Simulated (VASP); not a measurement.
# Si21H8Cl4 in VASP: further runs, part 2 of 2

VASP 6.6.1. Earlier steps stand in the parts before.

## Step 3: Single point, LDA

File INCAR:

```
SYSTEM = Si21H8Cl4
PREC     = Accurate       ! precision mode
ENCUT    = 400            ! plane-wave cutoff, eV
EDIFF    = 1E-6           ! SCF threshold, eV
ISMEAR   = 0              ! smearing method
SIGMA    = 0.05           ! smearing width, eV
LREAL    = Auto         
LASPH    = .TRUE.         ! aspherical terms in the spheres
NELM     = 120            ! most SCF steps
ALGO     = Normal         ! electronic algorithm
ISIF     = 2              ! what is computed and relaxed
LWAVE    = .FALSE.        ! write WAVECAR
LCHARG   = .FALSE.        ! write CHGCAR
NBANDS   = 82             ! bands
GGA_COMPAT= .FALSE.      
NELMDL   = -8
```

File KPOINTS:

```
regular mesh
0
G
  2 2 1
  0 0 0
```

File POSCAR:

```
Si21H8Cl4
1.0
    7.6791800000      0.0000000000      0.0000000000
    0.0000000000      7.6791800000      0.0000000000
    0.0000000000      0.0000000000     20.2555000000
H Si Cl
8 21 4
Direct
    0.4093920184      0.0000000000      0.0493693071
    0.0906079816      0.0000000000      0.0493693071
    0.9093920184      0.0000000000      0.0493693071
    0.5906079816      0.0000000000      0.0493693071
    0.4093920184      0.5000000000      0.0493693071
    0.0906079816      0.5000000000      0.0493693071
    0.9093920184      0.5000000000      0.0493693071
    0.5906079816      0.5000000000      0.0493693071
    0.2500000000      0.0000000000      0.0920983930
    0.7500000000      0.0000000000      0.0920983930
    0.2500000000      0.5000000000      0.0920983930
    0.7500000000      0.5000000000      0.0920983930
    0.2502123925      0.2504792178      0.1546131174
    0.7508618108      0.2502485943      0.1548853398
    0.2494059262      0.7493155519      0.1599311792
    0.7499057191      0.7494172555      0.1602767150
    0.0010584463      0.2436754966      0.2183014984
    0.5002691694      0.2417254186      0.2178369825
    0.0002785454      0.7537358155      0.2282337637
    0.4988307345      0.7531322355      0.2278113599
    0.0018236322      0.0114135884      0.2919646516
    0.4959615480      0.0100087509      0.2918628027
    0.0007172641      0.4915932430      0.2897252598
    0.4979111051      0.4900374780      0.2883838957
    0.2490017163      0.0639066932      0.3581440596
    0.7483519074      0.0684687688      0.3534359063
    0.2494591870      0.3482117882      0.3231368764
    0.7489095190      0.3504878125      0.3194573326
    0.0638467909      0.5769143320      0.4919535435
    0.3014316633      0.5559409989      0.4480328306
   -0.0754791527      0.7610552168      0.4439680581
   -0.0579737680      0.3454712613      0.4859196268
    0.0982752065      0.6462329311      0.5868583841
```

Potentials or basis: VASP PAW LDA potentials, release 64 (H, Si, Cl).

Command:

```console
cat potpaw_LDA.64/H/POTCAR potpaw_LDA.64/Si/POTCAR potpaw_LDA.64/Cl/POTCAR > POTCAR
mpirun -np 1 vasp_std > vasp.out
```

Wall time 16 min (1 thread of Oxide Virtual Turin-like, shared host); peak memory 0.6 GiB.

Results (log left out):

```
Free energy            : -159.6655 eV
Largest force          : 0.485 eV/Å
Band gap on the k mesh : 0.65 eV (least direct gap 0.88 eV)
```

Forces on the atoms (eV/Å):
```
H   -0.442 -0.094 -0.042
H    0.441 -0.091 -0.046
H   -0.439 -0.101 -0.042
H    0.436 -0.085 -0.032
H   -0.476  0.086 -0.034
H    0.476  0.078 -0.037
H   -0.470  0.081 -0.027
H    0.471  0.079 -0.025
Si  -0.017 -0.209  0.052
Si   0.029 -0.214  0.091
Si  -0.012  0.233  0.026
Si   0.000  0.231  0.090
Si   0.000 -0.002 -0.002
Si  -0.001 -0.005  0.002
Si   0.000  0.008 -0.002
Si  -0.001  0.005 -0.002
Si  -0.002  0.003  0.008
Si   0.001  0.003  0.003
Si   0.001 -0.005  0.000
Si   0.000 -0.001  0.000
Si  -0.002 -0.005  0.003
Si  -0.006 -0.006 -0.001
Si  -0.003  0.011  0.002
Si   0.001  0.011 -0.001
Si   0.002 -0.013  0.007
Si   0.009 -0.004  0.008
Si   0.003  0.010 -0.001
Si  -0.001  0.001  0.001
Si  -0.003 -0.005  0.002
Cl  -0.022  0.003  0.017
Cl   0.016 -0.026  0.023
Cl   0.017  0.026 -0.003
Cl  -0.006 -0.003 -0.039
```

Levels at points of the mesh, in eV from the valence-band top:
| k point | band 56 | band 57 | band 58 | band 59 | band 60 | band 61 | band 62 | band 63 | band 64 | band 65 |
| --- | --- | --- | --- | --- | --- | --- | --- | --- | --- | --- |
| (0.00, 0.00, 0.00) | -0.83 | -0.69 | -0.53 | -0.49 | -0.22 | 0.65 | 0.73 | 1.02 | 1.19 | 1.80 |
| (0.50, 0.00, 0.00) | -1.08 | -0.72 | -0.70 | -0.16 | -0.09 | 1.14 | 1.25 | 1.63 | 1.65 | 2.05 |
| (0.00, 0.50, 0.00) | -1.24 | -0.55 | -0.51 | -0.32 | -0.15 | 0.76 | 0.89 | 1.46 | 1.86 | 1.91 |
| (0.50, 0.50, 0.00) | -1.30 | -1.14 | -1.12 | -0.09 | 0.00 | 1.43 | 1.54 | 1.86 | 1.95 | 2.22 |

Caveat: there is no dipole correction, which matters where the two faces differ.

## Step 4: Single point, LDA

File INCAR:

```
SYSTEM = Si21H8Cl4
PREC = Accurate
ENCUT = 400
EDIFF = 1E-6
ISMEAR = 0
SIGMA = 0.05
LREAL = Auto
LASPH = .True.
NELM = 120
ALGO = Normal
ISIF = 2
LWAVE = .False.
LCHARG = .False.
GGA = CA
NBANDS = 82
GGA_COMPAT = .False.
NELMDL = -8
```

File KPOINTS:

```
Automatic mesh
0
Gamma
  2 2 1
  0 0 0
```

File POSCAR:

```
Si21H8Cl4
1.0
    7.6791800000      0.0000000000      0.0000000000
    0.0000000000      7.6791800000      0.0000000000
    0.0000000000      0.0000000000     20.2555000000
H Si Cl
8 21 4
Direct
    0.4093920184      0.0000000000      0.0493693071
    0.0906079816      0.0000000000      0.0493693071
    0.9093920184      0.0000000000      0.0493693071
    0.5906079816      0.0000000000      0.0493693071
    0.4093920184      0.5000000000      0.0493693071
    0.0906079816      0.5000000000      0.0493693071
    0.9093920184      0.5000000000      0.0493693071
    0.5906079816      0.5000000000      0.0493693071
    0.2500000000      0.0000000000      0.0920983930
    0.7500000000      0.0000000000      0.0920983930
    0.2500000000      0.5000000000      0.0920983930
    0.7500000000      0.5000000000      0.0920983930
    0.2541862543      0.2503984800      0.1543055960
    0.7532387573      0.2497060884      0.1556253857
    0.2491262088      0.7498545418      0.1591120436
    0.7488623785      0.7494263710      0.1607256301
    0.0057719704      0.2436754966      0.2179058527
    0.5021847385      0.2422173982      0.2198011898
    0.0017837842      0.7535407426      0.2275574042
    0.4955275173      0.7530676452      0.2282555849
    0.0139833941      0.0098843887      0.2912479080
    0.4794291838      0.0081482658      0.2931033053
    0.0059353994      0.4900049224      0.2872558564
    0.4819831024      0.4905212536      0.2890314729
    0.2445162114      0.0605549030      0.3659867690
    0.7481880878      0.0813243081      0.3404785861
    0.2423689769      0.3630118059      0.3421652884
    0.7438296797      0.3729916475      0.3184902372
    0.0196174592      0.4678767785      0.5015785836
    0.2696350392      0.4978443011      0.4406840117
   -0.0935055566      0.7054909509      0.4807156575
   -0.1392918254      0.2563703416      0.4400248821
    0.1345268635      0.4906101954      0.5935054183
```

Command:

```console
cat potpaw_LDA.64/H/POTCAR potpaw_LDA.64/Si/POTCAR potpaw_LDA.64/Cl/POTCAR > POTCAR
mpirun -np 1 vasp_std > vasp.out
```

Run time: 15 min. Hardware: 1 thread of Oxide Virtual Turin-like, shared host; peak memory 0.59 GiB.

The run converged. Its results:

* Free energy: -158.8877 eV
* Largest force: 0.498 eV/Å
* Band gap on the k mesh: 0.63 eV (least direct gap 0.80 eV)

Forces on the atoms (eV/Å):
```
H   -0.465 -0.110 -0.062
H    0.436 -0.052 -0.033
H   -0.430 -0.104 -0.018
H    0.440 -0.071 -0.015
H   -0.486  0.097 -0.055
H    0.463  0.052 -0.032
H   -0.456  0.083 -0.009
H    0.458  0.064 -0.008
Si   0.075 -0.203 -0.056
Si  -0.035 -0.228  0.166
Si   0.050  0.242 -0.069
Si  -0.036  0.199  0.193
Si   0.003  0.013  0.001
Si   0.003 -0.004 -0.001
Si   0.002 -0.010  0.000
Si  -0.001  0.003  0.002
Si  -0.009 -0.008 -0.007
Si   0.016 -0.005 -0.005
Si   0.001  0.000  0.002
Si   0.000  0.000  0.001
Si  -0.009 -0.010  0.002
Si   0.007 -0.012  0.005
Si   0.004  0.014  0.016
Si  -0.002  0.014  0.004
Si   0.000  0.005  0.007
Si   0.003 -0.024  0.018
Si  -0.001  0.002 -0.009
Si  -0.004 -0.005 -0.001
Si   0.018  0.008  0.061
Cl   0.008  0.005  0.013
Cl   0.001  0.011 -0.044
Cl  -0.043 -0.007 -0.068
Cl  -0.012  0.042 -0.003
```

Levels at points of the mesh, in eV from the valence-band top:
| k point | band 58 | band 59 | band 60 | band 61 | band 62 | band 63 |
| --- | --- | --- | --- | --- | --- | --- |
| (0.00, 0.00, 0.00) | -0.56 | -0.52 | -0.17 | 0.63 | 1.00 | 1.19 |
| (0.50, 0.00, 0.00) | -0.73 | -0.25 | -0.15 | 1.16 | 1.46 | 1.52 |
| (0.00, 0.50, 0.00) | -0.45 | -0.38 | -0.01 | 0.80 | 1.26 | 1.36 |
| (0.50, 0.50, 0.00) | -0.95 | -0.10 | 0.00 | 1.27 | 1.49 | 1.77 |

Caveat: there is no dipole correction, which matters where the two faces differ.

## Step 5: Single point, LDA

File INCAR:

```
  PREC = Accurate
  ENCUT = 400
  EDIFF = 1E-6
  ISMEAR = 0
  SIGMA = 0.05
  LREAL = Auto
  LASPH = True
  NELM = 120
  ALGO = Normal
  ISIF = 2
  LWAVE = False
  LCHARG = False
  GGA = CA
  NBANDS = 82
  GGA_COMPAT = False
  NELMDL = -8
```

File KPOINTS:

```
Automatic mesh
0
Gamma
  2 2 1
```

File POSCAR:

```
Si21H8Cl4
1.0
    7.6791800000      0.0000000000      0.0000000000
    0.0000000000      7.6791800000      0.0000000000
    0.0000000000      0.0000000000     20.2555000000
H Si Cl
8 21 4
Direct
    0.4093920184      0.0000000000      0.0493693071
    0.0906079816      0.0000000000      0.0493693071
    0.9093920184      0.0000000000      0.0493693071
    0.5906079816      0.0000000000      0.0493693071
    0.4093920184      0.5000000000      0.0493693071
    0.0906079816      0.5000000000      0.0493693071
    0.9093920184      0.5000000000      0.0493693071
    0.5906079816      0.5000000000      0.0493693071
    0.2500000000      0.0000000000      0.0920984424
    0.7500000000      0.0000000000      0.0920984424
    0.2500000000      0.5000000000      0.0920984424
    0.7500000000      0.5000000000      0.0920984424
    0.2588206032      0.2504134556      0.1558194564
    0.7548785157      0.2497425506      0.1546706327
    0.2548212179      0.7511829388      0.1600869887
    0.7513919455      0.7509882566      0.1609280442
    0.0052208699      0.2428829641      0.2174987041
    0.5116533276      0.2473962064      0.2217805041
    0.0055676518      0.7580508596      0.2271696576
    0.5031446066      0.7568831568      0.2309505566
    0.0200452392      0.0128138681      0.2926614500
    0.4919556515      0.0155779654      0.2966470835
    0.0165007201      0.4921612724      0.2834388685
    0.5107049190      0.4941853167      0.2927481425
    0.2514178597      0.0716197563      0.3669376219
    0.7619687258      0.0977798411      0.3466375059
    0.2577147560      0.3725124297      0.3388146923
    0.7769539196      0.4054744126      0.3421439609
   -0.0394909352      0.4835821012      0.4666373578
    0.2464790511      0.5122152365      0.4347582138
   -0.1022633927      0.7413182137      0.4750760534
   -0.2028690563      0.1151177600      0.4498571252
    0.0388975125      0.4258674754      0.5627858606
```

Potentials or basis: VASP PAW LDA potentials, release 64 (H, Si, Cl).

Command:

```console
cat potpaw_LDA.64/H/POTCAR potpaw_LDA.64/Si/POTCAR potpaw_LDA.64/Cl/POTCAR > POTCAR
mpirun -np 1 vasp_std > vasp.out
```

OUTCAR:

```text
PREC = Accurate
   ENCUT = 400
   EDIFF = 1E-6
   ISMEAR = 0
   LREAL = Auto
   LASPH = True
   NELM = 120
   ISIF = 2
   GGA = CA
   NELMDL = -8

 ion  position               nearest neighbor table
   1  0.409  0.000  0.049-   9 1.50
   2  0.091  0.000  0.049-   9 1.50
   3  0.909  0.000  0.049-  10 1.50
   4  0.591  0.000  0.049-  10 1.50
   5  0.409  0.500  0.049-  11 1.50
   6  0.091  0.500  0.049-  11 1.50
   7  0.909  0.500  0.049-  12 1.50
   8  0.591  0.500  0.049-  12 1.50
   9  0.250  0.000  0.092-   1 1.50   2 1.50  13 2.32  15 2.36
  10  0.750  0.000  0.092-   3 1.50   4 1.50  14 2.30  16 2.37
[... 563 lines left out ...]
  Total        7.4007934     -1.7320772     -5.0552392     -1.1124191     -3.1207543     -6.1815629
  in kB        9.9269583     -2.3232993     -6.7807796     -1.4921289     -4.1859833     -8.2915593
  external PRESSURE =       0.2742931 kB  Pullay stress =       0.0000000 kB

 VOLUME and BASIS-vectors are now :
 -----------------------------------------------------------------------------
  energy-cutoff  :      400.00
  volume of cell :     1194.46
      direct lattice vectors                 reciprocal lattice vectors
     7.679180000  0.000000000  0.000000000     0.130222237  0.000000000  0.000000000
     0.000000000  7.679180000  0.000000000     0.000000000  0.130222237  0.000000000
     0.000000000  0.000000000 20.255500000     0.000000000  0.000000000  0.049369307

 POSITION                                       TOTAL-FORCE (eV/Angst)
 -----------------------------------------------------------------------------------
      3.14379      0.00000      1.00000        -0.479065     -0.077566     -0.084489
      0.69580      0.00000      1.00000         0.412347     -0.021961      0.041062
      6.98338      0.00000      1.00000        -0.468295     -0.093288     -0.045103
      4.53539      0.00000      1.00000         0.449376     -0.077058     -0.018849
      3.14379      3.83959      1.00000        -0.482469      0.086047     -0.061082
      0.69580      3.83959      1.00000         0.433588      0.046375      0.028759
[... 25 lines left out ...]
      6.12131      0.88401      9.11208        -0.285773     -0.626284      0.130373
      0.29870      3.27031     11.39951        -0.451835     -0.286358     -0.407602
 -----------------------------------------------------------------------------------
    total drift:                                0.001434     -0.002105      0.007821

  FREE ENERGIE OF THE ION-ELECTRON SYSTEM (eV)
  ---------------------------------------------------
  free  energy   TOTEN  =      -160.0979857373 eV

  energy  without entropy=     -160.0979857373  energy(sigma->0) =     -160.09798574
```

stdout:

```text
POSCAR found type information on POSCAR H SiCl
 POSCAR found :  3 types and      33 ions
 scaLAPACK will be used
 LDA part: xc-table for (Slater(with rela. corr.)+CA(PZ))
 , standard interpolation
 POSCAR, INCAR and KPOINTS ok, starting setup
 FFT: planning ... GRIDC
 FFT: planning ... GRID_SOFT
 FFT: planning ... GRID
 WAVECAR not read
 entering main loop
```

It took 14 min on 1 thread of Oxide Virtual Turin-like, shared host; peak memory 0.59 GiB.

Results:

```yaml
Free_energy: -160.0980 eV
Largest_force: 0.701 eV/Å
Band_gap_on_the_k_mesh: 0.63 eV (least direct gap 0.81 eV)
```

Forces in eV/Å, atoms in the order of the input:
```
H   -0.479 -0.078 -0.084
H    0.412 -0.022  0.041
H   -0.468 -0.093 -0.045
H    0.449 -0.077 -0.019
H   -0.482  0.086 -0.061
H    0.434  0.046  0.029
H   -0.472  0.112 -0.036
H    0.451  0.080 -0.002
Si   0.330 -0.147  0.105
Si  -0.011 -0.282  0.054
Si   0.211  0.242  0.190
Si   0.032  0.316  0.163
Si   0.020  0.005  0.021
Si   0.008  0.004 -0.012
Si   0.024 -0.004  0.010
Si   0.010  0.002 -0.001
Si   0.003 -0.002 -0.009
Si   0.033  0.015  0.019
Si   0.019  0.027 -0.001
Si   0.036  0.033  0.034
Si   0.024  0.005  0.017
Si   0.062  0.025  0.034
Si   0.057  0.016 -0.051
Si   0.122  0.025  0.058
Si   0.030  0.048  0.012
Si   0.057  0.069  0.053
Si   0.065  0.016 -0.090
Si   0.164  0.141  0.329
Si  -0.215  0.074 -0.436
Cl  -0.158  0.082  0.010
Cl  -0.030  0.147 -0.055
Cl  -0.286 -0.626  0.130
Cl  -0.452 -0.286 -0.408
```

Caveat: there is no dipole correction, which matters where the two faces differ.

## Step 6: Summary

```csv
cell,gap on the mesh (eV),largest force (eV/Å)
"as given, atomic positions A",0.65,0.49
"as given, atomic positions B",0.63,0.50
"as given, atomic positions C",0.63,0.70
```

Alike in all rows: task single point; level LDA; potentials or basis VASP PAW LDA potentials, release 64 (H, Si, Cl); no spin polarisation; k mesh 2 × 2 × 1; cutoff (eV) 400; smearing gaussian 0.05 eV.

Caveats: there is no dipole correction, which matters where the two faces differ.

Absolute energies hang on the potentials; compare differences alone.
